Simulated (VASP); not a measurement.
# B3As4 (P-42m) in VASP: relaxation of cell and atoms with PBE

Aim: the relaxation of cell and atoms of B3As4 with PBE.

Everything below comes from runs of VASP 6.6.1. Logs are shortened: lines on timing, memory, paths and dates and some standing lists are left out, and cuts for length are marked.

### 1 The cell of the first run

Symmetry: P-42m, No. 111, tetragonal system. The conventional cell has a = 4.807 Å, b = 4.807 Å, c = 4.976 Å, α = 90.00°, β = 90.00°, γ = 90.00°. B (site symmetry -42m) has 4 As at 2.16 Å and 2 B at 2.49 Å within 2.9 Å. B (site symmetry -42m) has 4 As at 2.11 Å and 2 B at 2.49 Å within 2.8 Å. Within 2.8 Å of B (site symmetry -42m) lie 4 As at 2.11 Å. As (site symmetry m) has 3 B at 2.11 to 2.16 Å within 2.8 Å.

The cell was generated, and may not be a known phase.

### 2 Relaxation of cell and atoms, PBE

Contents of INCAR:

```
  PREC = Accurate
  ENCUT = 500
  EDIFF = 1E-7
  ISMEAR = 0
  SIGMA = 0.2
  LREAL = F
  LASPH = T
  NELM = 120
  ALGO = Normal
  ISIF = 3
  LWAVE = F
  LCHARG = F
  GGA = PE
  IBRION = 2
  NSW = 36
  EDIFFG = -0.08
  GGA_COMPAT = F
  NELMIN = 4
```

Contents of KPOINTS:

```
Automatic mesh
0
Gamma
  4 4 3
```

Contents of POSCAR:

```
B3As4
1.0
    4.8071994500      0.0000000000      0.0000000000
    0.0000000000      4.8071994500      0.0000000000
    0.0000000000      0.0000000000      4.9755199500
B As
3 4
Direct
    0.0000000000      0.0000000000      0.0000000000
    0.0000000000      0.0000000000      0.5000000000
    0.5000000000      0.5000000000      0.0000000000
    0.2554910200      0.2554910200      0.2597206200
    0.7445089800      0.7445089800      0.2597206200
    0.7445089800      0.2554910200      0.7402793800
    0.2554910200      0.7445089800      0.7402793800
```

Potentials or basis: VASP PAW PBE potentials, release 64 (B, As).

On the command line:

```
$ cat potpaw_PBE.64/B/POTCAR potpaw_PBE.64/As/POTCAR > POTCAR
$ mpirun -np 1 vasp_std > vasp.out
```

OUTCAR:

```text
PREC = Accurate
   ENCUT = 500
   EDIFF = 1E-7
   ISMEAR = 0
   LREAL = F
   LASPH = T
   NELM = 120
   ISIF = 3
   GGA = PE
   IBRION = 2
   NSW = 36
   EDIFFG = -0.08
   NELMIN = 4

 ion  position               nearest neighbor table
   1  0.000  0.000  0.000-   4 2.16   5 2.16   6 2.16   7 2.16
   2  0.000  0.000  0.500-   4 2.11   5 2.11   6 2.11   7 2.11
   3  0.500  0.500  0.000-   4 2.11   5 2.11   6 2.11   7 2.11
   4  0.255  0.255  0.260-   3 2.11   2 2.11   1 2.16
   5  0.745  0.745  0.260-   3 2.11   2 2.11   1 2.16
   6  0.745  0.255  0.740-   3 2.11   2 2.11   1 2.16
   7  0.255  0.745  0.740-   3 2.11   2 2.11   1 2.16

  LATTYP: Found a simple tetragonal cell.
 ALAT       =     4.8071994500
 C/A-ratio  =     1.0350142535

  Lattice vectors:

 A1 = (   4.8071994500,   0.0000000000,   0.0000000000)
 A2 = (   0.0000000000,   4.8071994500,   0.0000000000)
 A3 = (   0.0000000000,   0.0000000000,   4.9755199500)

Analysis of symmetry for initial positions (statically):
=====================================================================
 Subroutine PRICEL returns:
 Original cell was already a primitive cell.

 Routine SETGRP: Setting up the symmetry group for a
 simple tetragonal supercell.

 Subroutine GETGRP returns: Found  8 space group operations
 (whereof  8 operations were pure point group operations)
 out of a pool of 16 trial point group operations.

The static configuration has the point symmetry D_2d.

Analysis of symmetry for dynamics (positions and initial velocities):
=====================================================================
 Subroutine PRICEL returns:
 Original cell was already a primitive cell.

 Routine SETGRP: Setting up the symmetry group for a
 simple tetragonal supercell.

 Subroutine GETGRP returns: Found  8 space group operations
 (whereof  8 operations were pure point group operations)
 out of a pool of 16 trial point group operations.

The dynamic configuration has the point symmetry D_2d.

 Subroutine INISYM returns: Found  8 space group operations
 (whereof  8 operations are pure point group operations),
 and found     1 'primitive' translations

----------------------------------------------------------------------------------------

                                     Primitive cell

  volume of cell :     114.9801

  direct lattice vectors                    reciprocal lattice vectors
     4.807199450  0.000000000  0.000000000     0.208021325  0.000000000  0.000000000
     0.000000000  4.807199450  0.000000000     0.000000000  0.208021325  0.000000000
     0.000000000  0.000000000  4.975519950     0.000000000  0.000000000  0.200984020

  length of vectors
     4.807199450  4.807199450  4.975519950     0.208021325  0.208021325  0.200984020

  position of ions in fractional coordinates (direct lattice)
     0.000000000  0.000000000  0.000000000
     0.000000000  0.000000000  0.500000000
     0.500000000  0.500000000  0.000000000
     0.255491020  0.255491020  0.259720620
     0.744508980  0.744508980  0.259720620
     0.744508980  0.255491020  0.740279380
     0.255491020  0.744508980  0.740279380

  ion indices of the primitive-cell ions
   primitive index   ion index
                 1           1
                 2           2
                 3           3
                 4           4
                 5           5
                 6           6
                 7           7

----------------------------------------------------------------------------------------

 KPOINTS: Automatic mesh

Automatic generation of k-mesh.
 Grid dimensions read from file:
 generate k-points for:    4    4    3

 Generating k-lattice:

  Cartesian coordinates                     Fractional coordinates (reciprocal lattice)
     0.052005331  0.000000000  0.000000000     0.250000000  0.000000000  0.000000000
     0.000000000  0.052005331  0.000000000     0.000000000  0.250000000  0.000000000
     0.000000000  0.000000000  0.066994673     0.000000000  0.000000000  0.333333333

  Length of vectors
     0.052005331  0.052005331  0.066994673

  Shift w.r.t. Gamma in fractional coordinates (k-lattice)
     0.000000000  0.000000000  0.000000000

 Subroutine IBZKPT returns following result:
 ===========================================

 Found     12 irreducible k-points:

 Following reciprocal coordinates:
            Coordinates               Weight
  0.000000  0.000000  0.000000      1.000000
  0.250000  0.000000  0.000000      4.000000
  0.500000  0.000000  0.000000      2.000000
  0.250000  0.250000  0.000000      4.000000
  0.500000  0.250000  0.000000      4.000000
  0.500000  0.500000  0.000000      1.000000
  0.000000  0.000000  0.333333      2.000000
  0.250000  0.000000  0.333333      8.000000
  0.500000  0.000000  0.333333      4.000000
  0.250000  0.250000  0.333333      8.000000
  0.500000  0.250000  0.333333      8.000000
  0.500000  0.500000  0.333333      2.000000
   k-points           NKPTS =     12   k-points in BZ     NKDIM =     12   number of bands    NBANDS=     18
   number of dos      NEDOS =    301   number of ions     NIONS =      7
   total plane-waves  NPLWV =  46656
   dimension x,y,z NGX =    36 NGY =   36 NGZ =   36
   dimension x,y,z NGXF=    72 NGYF=   72 NGZF=   72
   ions per type =               3   4
   NGX,Y,Z   is equivalent  to a cutoff of  12.45, 12.45, 12.03 a.u.
   NGXF,Y,Z  is equivalent  to a cutoff of  24.90, 24.90, 24.06 a.u.
 SYSTEM =  unknown system
   PREC   = accura    normal or accurate (medium, high low for compatibility)
   ISTART =      0    job   : 0-new  1-cont  2-samecut
   ICHARG =      2    charge: 1-file 2-atom 10-const
   ISPIN  =      1    spin polarized calculation?
   LNONCOLLINEAR =      F non collinear calculations
   LSORBIT =      F    spin-orbit coupling
   LASPH  =      T    aspherical Exc in radial PAW
   ENCUT  =  500.0 eV  36.75 Ry    6.06 a.u.   8.76  8.76  9.07*2*pi/ulx,y,z
   NELM   =    120;   NELMIN=  4; NELMDL= -5     # of ELM steps
   EDIFF  = 0.1E-06   stopping-criterion for ELM
   LREAL  =      F    real-space projection
   EDIFFG = -.8E-01   stopping-criterion for IOM
   NSW    =     36    number of steps for IOM
   IBRION =      2    ionic relax: 0-MD 1-quasi-New 2-CG
   NFREE  =      1    steps in history (QN), initial steepest desc. (CG)
   ISIF   =      3    stress and relaxation
   ISYM   =      2    0-nonsym 1-usesym 2-fastsym
   POTIM  = 0.5000    time-step for ionic-motion
   TEBEG  =    0.0;   TEEND  =   0.0 temperature during run
   PSTRESS=    0.0 pullay stress
   NELECT =      29.0000    total number of electrons
   NUPDOWN=      -1.0000    fix difference up-down
   EMIN   =  10.00;   EMAX   =-10.00  energy-range for DOS
   EFERMI =   0.00;   METHOD = LEGACY
   ISMEAR =     0;   SIGMA  =   0.20  broadening in eV -4-tet -1-fermi 0-gaus
   EFERMI_NEDOS =   21; number of points for ismear=-14 and -15
   IALGO  =     38    algorithm
   IMIX   =      4    mixing-type and parameters
     AMIX     =   0.40;   BMIX     =  1.00
     AMIX_MAG =   1.60;   BMIX_MAG =  1.00
  volume/ion in A,a.u.               =      16.43       110.85
  Fermi-wavevector in a.u.,A,eV,Ry     =   1.034348  1.954634 14.556537  1.069875
  Thomas-Fermi vector in A             =   2.168639
   LORBIT       =      0    0 simple, 1 ext, 2 COOP (PROOUT), +10 PAW based schemes
   GGA     = PE    functional components
   LHFCALC =     F    Hartree Fock is set to
   AEXX    =    0.0000 exact exchange contribution
   IVDW    =     0    specifies the selected vdW correction
   LEPSILON=     F    determine dielectric tensor
   LRPA    =     F    only Hartree local field effects (RPA)
 conjugate gradient relaxation of ions
 non-spin polarized calculation
 Gauss-broadening in eV      SIGMA  =   0.20
  energy-cutoff  :      500.00
  volume of cell :      114.98
 maximum number of plane-waves:      2963
 NGX is ok and might be reduce to    36

--------------------------------------- Ionic step        1  -------------------------------------------

 number of electron      28.9999998 magnetization

 Free energy of the ion-electron system (eV)
  ---------------------------------------------------
  ext. energy  EPLUGINS =         0.00000000
  ---------------------------------------------------
  free energy    TOTEN  =       -33.34313127 eV

  energy without entropy =      -33.27200803  energy(sigma->0) =      -33.30756965

------------------------ aborting loop because EDIFF is reached ----------------------------------------

  FORCE on cell =-STRESS in cart. coord.  units (eV):
  Direction    XX          YY          ZZ          XY          YZ          ZX
  --------------------------------------------------------------------------------------
  -------------------------------------------------------------------------------------
  Total       -4.1705965     -4.1705965      1.2557850      0.0000000      0.0000000      0.0000000
  in kB      -58.1146996    -58.1146996     17.4985920      0.0000000      0.0000000      0.0000000
  external PRESSURE =     -32.9102691 kB  Pullay stress =       0.0000000 kB
[... 104 lines left out ...]
  FREE ENERGIE OF THE ION-ELECTRON SYSTEM (eV)
  ---------------------------------------------------
  free  energy   TOTEN  =       -33.7100870268 eV

  energy  without entropy=      -33.6675418659  energy(sigma->0) =      -33.68881445

[... ionic steps 4 to 9 ...]

--------------------------------------- Ionic step       10  -------------------------------------------

 number of electron      29.0000007 magnetization

 E-fermi :   4.5176     XC(G=0): -10.0158

 val. band max:        4.4340389841   @ k =   0.2500   0.2500   0.3333
 cond. band min:       4.6418073304   @ k =   0.0000   0.0000   0.3333
 fundamental gap:      0.2077683463
 Fermi energy:         4.5176204480

 k-point     1 :       0.0000    0.0000    0.0000
  band No.  band energies     occupation
      1      -9.9565      2.00000
      2      -7.2415      2.00000
      3      -5.2161      2.00000
      4      -5.2161      2.00000
      5      -4.4695      2.00000
      6      -2.6347      2.00000
[... 10 lines left out ...]
     17       5.6139      0.00000
     18       7.4344      0.00000
[... 308 lines left out ...]
  energy  without entropy=      -34.4670387318  energy(sigma->0) =      -34.48726365

--------------------------------------- Ionic step       12  -------------------------------------------

 number of electron      28.9999999 magnetization

 Free energy of the ion-electron system (eV)
  ---------------------------------------------------
  ext. energy  EPLUGINS =         0.00000000
  ---------------------------------------------------
  free energy    TOTEN  =       -34.51701782 eV

  energy without entropy =      -34.47793621  energy(sigma->0) =      -34.49747702

 E-fermi :   4.4093     XC(G=0):  -9.9400

 val. band max:        4.3339274431   @ k =   0.5000   0.5000   0.3333
 cond. band min:       4.5722176871   @ k =   0.0000   0.0000   0.3333
 fundamental gap:      0.2382902440
 Fermi energy:         4.4093483850

 k-point     1 :       0.0000    0.0000    0.0000
  band No.  band energies     occupation
      1     -10.0600      2.00000
      2      -7.2919      2.00000
      3      -5.4094      2.00000
      4      -5.4094      2.00000
      5      -4.5302      2.00000
      6      -2.8033      2.00000
[... 10 lines left out ...]
     17       5.4704      0.00000
     18       7.2335      0.00000
[... 263 lines left out ...]
  FREE ENERGIE OF THE ION-ELECTRON SYSTEM (eV)
  ---------------------------------------------------
  free  energy   TOTEN  =       -34.5170178247 eV

  energy  without entropy=      -34.4779362114  energy(sigma->0) =      -34.49747702

 reached required accuracy - stopping structural energy minimisation
```

It took 4.6 min on 1 thread of Intel Xeon 8481C, shared host; peak memory 0.22 GiB.

Results:

```
Free energy                           : -34.5170 eV
Relaxed volume                        : 16.67 Å³/atom
Relaxed cell                          : a = 4.505 Å, b = 4.505 Å, c = 5.749 Å, α = 90.00°, β = 90.00°, γ = 90.00°
Space group after relaxing (to 0.1 Å) : P-42m (No. 111)
Energy gained by relaxing             : 167.7 meV/atom
Ionic steps                           : 12
Pressure after relaxing               : 0.1 GPa
Largest force after relaxing          : 0.054 eV/Å
Band gap on the k mesh                : zero (an odd number of electrons rules out a gap without spin polarisation)
```

Forces on the atoms (eV/Å):
```
B    0.000  0.000  0.000
B    0.000  0.000  0.000
B    0.000  0.000  0.000
As   0.019  0.019 -0.046
As  -0.019 -0.019 -0.046
As  -0.019  0.019  0.046
As   0.019 -0.019  0.046
```

The path:
```
step  energy change (eV)  largest force (eV/Å)  pressure (GPa)  volume (Å³)
   1              0.0000                0.8358           -3.29       114.98
   2             -0.2958                0.6067            1.96       109.40
   3             -0.3670                0.4198            6.55       105.68
   4             -0.5360                0.4230            6.71       105.92
   5             -0.8843                0.1460            7.68       106.35
   6             -0.0792                1.9215           13.89       105.88
   7             -0.9203                0.2678            8.52       106.39
   8             -1.1231                0.2796            2.51       112.32
   9             -1.1439                0.4213           -0.03       115.48
  10             -1.1442                0.4048            0.24       115.12
  11             -1.1644                0.2387            0.14       115.81
  12             -1.1739                0.0539            0.06       116.67
```

Final structure:
```
B As
1.0
     4.50489    0.00000    0.00000
     0.00000    4.50489    0.00000
     0.00000    0.00000    5.74916
B As
3 4
Direct
  0.00000 0.00000 0.00000
  0.00000 0.00000 0.50000
  0.50000 0.50000 0.00000
  0.23794 0.23794 0.22530
  0.76206 0.76206 0.22530
  0.76206 0.23794 0.77470
  0.23794 0.76206 0.77470
```

Caveat: the k points lie up to 0.36 Å⁻¹ apart in the final cell, too coarse for converged energies and pressures of a metal; a cell axis changed by over 15 % at a fixed basis, so the end point is rough; an odd number of electrons without spin polarisation forces a metal; a magnetic or distorted state may lie lower; the relaxation stopped at a loose force limit of 0.08 eV/Å, so its end isn't a converged minimum.

The gap in the log of VASP goes by the Fermi energy; the results here count the filled bands.